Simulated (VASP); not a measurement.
# FeSi2 (P4/mmm) in VASP: electric field gradients with LDA

Aim: the electric field gradients of FeSi2 with LDA.

All numbers are computed with VASP 6.6.1; they aren't measurements. Logs are shortened: lines on timing, memory, paths and dates and some standing lists are left out, and cuts for length are marked.

## (1) The cell of the first run

Symmetry: P4/mmm, No. 123, tetragonal system. The conventional cell has a = 2.662 Å, b = 2.662 Å, c = 5.065 Å, α = 90.00°, β = 90.00°, γ = 90.00°. Within 3.1 Å of Fe (site symmetry 4/mmm) lie 8 Si at 2.33 Å and 4 Fe at 2.66 Å. Si (site symmetry 4mm) has 6 Si at 2.32 to 2.75 Å and 4 Fe at 2.33 Å within 3.1 Å.

## (2) Electric field gradients, LDA

The input, INCAR:

```
PREC = Accurate ; ENCUT = 520
EDIFF = 1E-8 ; ISMEAR = -1
SIGMA = 0.15 ; LREAL = F
LASPH = T ; NELM = 100
ALGO = Normal ; ISIF = 2
LWAVE = F ; LCHARG = F
GGA = CA ; LEFG = T
NBANDS = 15
```

The input, KPOINTS:

```
regular mesh
0
Gamma
  16 16 8
```

The input, POSCAR:

```
FeSi2
1.0
    2.6620591415      0.0000000000      0.0000000000
    0.0000000000      2.6620591415      0.0000000000
    0.0000000000      0.0000000000      5.0654379231
Fe Si
1 2
Direct
    0.0000000000      0.0000000000      0.0000000000
    0.5000000000      0.5000000000      0.2710623481
    0.5000000000      0.5000000000      0.7289376519
```

Potentials or basis: VASP PAW LDA potentials, release 64 (Fe, Si).

Started as:

```console
$ cat potpaw_LDA.64/Fe/POTCAR potpaw_LDA.64/Si/POTCAR > POTCAR
$ mpirun -np 1 vasp_std > vasp.out
```

OUTCAR:

```text
PREC = Accurate
   ENCUT = 520
   EDIFF = 1E-8
   ISMEAR = -1
   LREAL = F
   LASPH = T
   NELM = 100
   ISIF = 2
   GGA = CA

 ion  position               nearest neighbor table
   1  0.000  0.000  0.000-   2 2.33   3 2.33   2 2.33   3 2.33   2 2.33   3 2.33   2 2.33   3 2.33

   2  0.500  0.500  0.271-   3 2.32   1 2.33   1 2.33   1 2.33   1 2.33   3 2.75
   3  0.500  0.500  0.729-   2 2.32   1 2.33   1 2.33   1 2.33   1 2.33   2 2.75

  LATTYP: Found a simple tetragonal cell.
 ALAT       =     2.6620591415
 C/A-ratio  =     1.9028269673

  Lattice vectors:

 A1 = (   2.6620591415,   0.0000000000,   0.0000000000)
 A2 = (   0.0000000000,   2.6620591415,   0.0000000000)
 A3 = (   0.0000000000,   0.0000000000,   5.0654379231)

Analysis of symmetry for initial positions (statically):
=====================================================================
 Subroutine PRICEL returns:
 Original cell was already a primitive cell.

 Routine SETGRP: Setting up the symmetry group for a
 simple tetragonal supercell.

 Subroutine GETGRP returns: Found 16 space group operations
 (whereof 16 operations were pure point group operations)
 out of a pool of 16 trial point group operations.

The static configuration has the point symmetry D_4h.

Analysis of symmetry for dynamics (positions and initial velocities):
=====================================================================
 Subroutine PRICEL returns:
 Original cell was already a primitive cell.

 Routine SETGRP: Setting up the symmetry group for a
 simple tetragonal supercell.

 Subroutine GETGRP returns: Found 16 space group operations
 (whereof 16 operations were pure point group operations)
 out of a pool of 16 trial point group operations.

The dynamic configuration has the point symmetry D_4h.

 Subroutine INISYM returns: Found 16 space group operations
 (whereof 16 operations are pure point group operations),
 and found     1 'primitive' translations

----------------------------------------------------------------------------------------

                                     Primitive cell

  volume of cell :      35.8965

  direct lattice vectors                    reciprocal lattice vectors
     2.662059141  0.000000000  0.000000000     0.375649055  0.000000000  0.000000000
     0.000000000  2.662059141  0.000000000     0.000000000  0.375649055  0.000000000
     0.000000000  0.000000000  5.065437923     0.000000000  0.000000000  0.197416298

  length of vectors
     2.662059141  2.662059141  5.065437923     0.375649055  0.375649055  0.197416298

  position of ions in fractional coordinates (direct lattice)
     0.000000000  0.000000000  0.000000000
     0.500000000  0.500000000  0.271062348
     0.500000000  0.500000000  0.728937652

  ion indices of the primitive-cell ions
   primitive index   ion index
                 1           1
                 2           2
                 3           3

----------------------------------------------------------------------------------------

 KPOINTS: regular mesh

Automatic generation of k-mesh.
 Grid dimensions read from file:
 generate k-points for:   16   16    8

 Generating k-lattice:

  Cartesian coordinates                     Fractional coordinates (reciprocal lattice)
     0.023478066  0.000000000  0.000000000     0.062500000  0.000000000  0.000000000
     0.000000000  0.023478066  0.000000000     0.000000000  0.062500000  0.000000000
     0.000000000  0.000000000  0.024677037     0.000000000  0.000000000  0.125000000

  Length of vectors
     0.023478066  0.023478066  0.024677037

  Shift w.r.t. Gamma in fractional coordinates (k-lattice)
     0.000000000  0.000000000  0.000000000

 Subroutine IBZKPT returns following result:
 ===========================================

 Found    225 irreducible k-points:

 Following reciprocal coordinates:
[... 40 lines left out ...]
   LSORBIT =      F    spin-orbit coupling
   LASPH  =      T    aspherical Exc in radial PAW
   ENCUT  =  520.0 eV  38.22 Ry    6.18 a.u.   4.95  4.95  9.42*2*pi/ulx,y,z
   NELM   =    100;   NELMIN=  2; NELMDL= -5     # of ELM steps
   EDIFF  = 0.1E-07   stopping-criterion for ELM
   LREAL  =      F    real-space projection
   EDIFFG = 0.1E-06   stopping-criterion for IOM
   NSW    =      0    number of steps for IOM
   IBRION =     -1    ionic relax: 0-MD 1-quasi-New 2-CG
   NFREE  =      0    steps in history (QN), initial steepest desc. (CG)
   ISIF   =      2    stress and relaxation
   ISYM   =      2    0-nonsym 1-usesym 2-fastsym
   POTIM  = 0.5000    time-step for ionic-motion
   TEBEG  =    0.0;   TEEND  =   0.0 temperature during run
   PSTRESS=    0.0 pullay stress
   NELECT =      16.0000    total number of electrons
   NUPDOWN=      -1.0000    fix difference up-down
   EMIN   =  10.00;   EMAX   =-10.00  energy-range for DOS
   EFERMI =   0.00;   METHOD = LEGACY
   ISMEAR =    -1;   SIGMA  =   0.15  broadening in eV -4-tet -1-fermi 0-gaus
   EFERMI_NEDOS =   21; number of points for ismear=-14 and -15
   IALGO  =     38    algorithm
   IMIX   =      4    mixing-type and parameters
     AMIX     =   0.40;   BMIX     =  1.00
     AMIX_MAG =   1.60;   BMIX_MAG =  1.00
  volume/ion in A,a.u.               =      11.97        80.75
  Fermi-wavevector in a.u.,A,eV,Ry     =   1.250539  2.363177 21.277453  1.563849
  Thomas-Fermi vector in A             =   2.384529
   LORBIT       =      0    0 simple, 1 ext, 2 COOP (PROOUT), +10 PAW based schemes
   GGA     = CA    functional components
   LHFCALC =     F    Hartree Fock is set to
   AEXX    =    0.0000 exact exchange contribution
   IVDW    =     0    specifies the selected vdW correction
   LEPSILON=     F    determine dielectric tensor
   LRPA    =     F    only Hartree local field effects (RPA)
 non-spin polarized calculation
  energy-cutoff  :      520.00
  volume of cell :       35.90
 maximum number of plane-waves:      1000
 NGX is ok and might be reduce to    20
   NGX =  9   NGY =  9   NGZ = 19

 number of electron      16.0000005 magnetization

 Free energy of the ion-electron system (eV)
  ---------------------------------------------------
  ext. energy  EPLUGINS =         0.00000000
  ---------------------------------------------------
  free energy    TOTEN  =       -22.90052017 eV

  energy without entropy =      -22.81911916  energy(sigma->0) =      -22.85981966

 E-fermi :  10.2514     XC(G=0): -12.2550

 val. band max:       10.2478411370   @ k =   0.3125   0.2500   0.0000
 cond. band min:      10.2570609213   @ k =   0.5000   0.3750   0.1250
 fundamental gap:      0.0092197843
 Fermi energy:        10.2513601706

 k-point     1 :       0.0000    0.0000    0.0000
  band No.  band energies     occupation
      1      -3.8012      2.00000
      2       1.1061      2.00000
      3       2.2203      2.00000
      4       6.5756      2.00000
      5       8.6157      1.99996
      6       8.7522      1.99991
      7       8.7522      1.99991
      8       9.6746      1.95811
      9      14.9561      0.00000
     10      14.9561      0.00000
     11      17.0350      0.00000
     12      17.5444      0.00000
     13      18.4584      0.00000
     14      18.5597      0.00000
[... 401 lines left out ...]
      2       2.5404      2.00000
      3       3.4850      2.00000
      4       5.7273      2.00000
      5       6.3360      2.00000
      6       7.3080      2.00000
      7       8.3192      1.99999
      8       9.5208      1.98478
      9      10.4129      0.50819
     10      11.9092      0.00003
     11      12.7624      0.00000
     12      15.7138      0.00000
     13      18.7218      0.00000
     14      19.3234      0.00000
     15      21.3136      0.00000

 [... further k-points ...]

------------------------ aborting loop because EDIFF is reached ----------------------------------------

  FORCE on cell =-STRESS in cart. coord.  units (eV):
  Direction    XX          YY          ZZ          XY          YZ          ZX
  --------------------------------------------------------------------------------------
  -------------------------------------------------------------------------------------
  Total        0.1281331      0.1281331      0.1285970      0.0000000      0.0000000     -0.0000000
  in kB        5.7189904      5.7189904      5.7396975      0.0000000      0.0000000     -0.0000000
  external PRESSURE =       5.7258928 kB  Pullay stress =       0.0000000 kB

 VOLUME and BASIS-vectors are now :
 -----------------------------------------------------------------------------
  energy-cutoff  :      520.00
  volume of cell :       35.90
      direct lattice vectors                 reciprocal lattice vectors
     2.662059141  0.000000000  0.000000000     0.375649055  0.000000000  0.000000000
     0.000000000  2.662059141  0.000000000     0.000000000  0.375649055  0.000000000
     0.000000000  0.000000000  5.065437923     0.000000000  0.000000000  0.197416298

 POSITION                                       TOTAL-FORCE (eV/Angst)
 -----------------------------------------------------------------------------------
      0.00000      0.00000      0.00000         0.000000      0.000000      0.000000
      1.33103      1.33103      1.37305         0.000000      0.000000      0.035092
      1.33103      1.33103      3.69239        -0.000000     -0.000000     -0.035092
 -----------------------------------------------------------------------------------
    total drift:                                0.000000      0.000000      0.000000

  FREE ENERGIE OF THE ION-ELECTRON SYSTEM (eV)
  ---------------------------------------------------
  free  energy   TOTEN  =       -22.9005201737 eV

  energy  without entropy=      -22.8191191554  energy(sigma->0) =      -22.85981966

 Electric field gradients (V/A^2)
---------------------------------------------------------------------
 ion       V_xx      V_yy      V_zz      V_xy      V_xz      V_yz
---------------------------------------------------------------------
   1      19.491    19.491   -38.982    -0.000    -0.000    -0.000
   2      15.185    15.185   -30.370     0.000     0.000     0.000
   3      15.185    15.185   -30.370    -0.000    -0.000    -0.000
---------------------------------------------------------------------

 Electric field gradients after diagonalization (V/A^2)
 (convention: |V_zz| > |V_xx| > |V_yy|)
----------------------------------------------------------------------
 ion       V_xx      V_yy      V_zz     asymmetry (V_yy - V_xx)/ V_zz
----------------------------------------------------------------------
   1      19.491    19.491   -38.982       0.000
   2      15.185    15.185   -30.370       0.000
   3      15.185    15.185   -30.370       0.000
----------------------------------------------------------------------

           NMR quadrupolar parameters

 Cq : quadrupolar parameter    Cq=e*Q*V_zz/h
 eta: asymmetry parameters     (V_yy - V_xx)/ V_zz
 Q  : nuclear electric quadrupole moment in mb (millibarn)
----------------------------------------------------------------------
 ion       Cq(MHz)       eta       Q (mb)
----------------------------------------------------------------------
   1      -0.094       0.000       1.000
   2      -0.073       0.000       1.000
   3      -0.073       0.000       1.000
----------------------------------------------------------------------
```

Run time: 46 s. Hardware: 1 thread of Intel Xeon 6975P-C (Granite Rapids), shared host; peak memory 0.22 GiB.

What came out:

```yaml
Free_energy: -22.9005 eV
Pressure: 0.6 GPa
Largest_force: 0.035 eV/Å
Band_gap_on_the_k_mesh: zero (bands 8 and 9 overlap by 0.33 eV)
Largest_electric_field_gradient_by_atom: Fe -39.0; Si -30.4 V/Å²
```

Forces on the atoms (eV/Å):
```
Fe   0.000  0.000  0.000
Si   0.000  0.000  0.035
Si   0.000  0.000 -0.035
```

Electric field gradients, principal values (V/Å²):
| atom | least | middle | greatest (by size) |
| --- | --- | --- | --- |
| 1 Fe | 19.491 | 19.491 | -38.982 |
| 2 Si | 15.185 | 15.185 | -30.370 |
| 3 Si | 15.185 | 15.185 | -30.370 |

Caveat: without QUAD_EFG the Cq values of the log hold for a quadrupole moment of 1 mb, not for the nuclei; the run has no spin polarisation. Spin polarisation is off, so any magnetic state and its effect on volume and gap are missing.
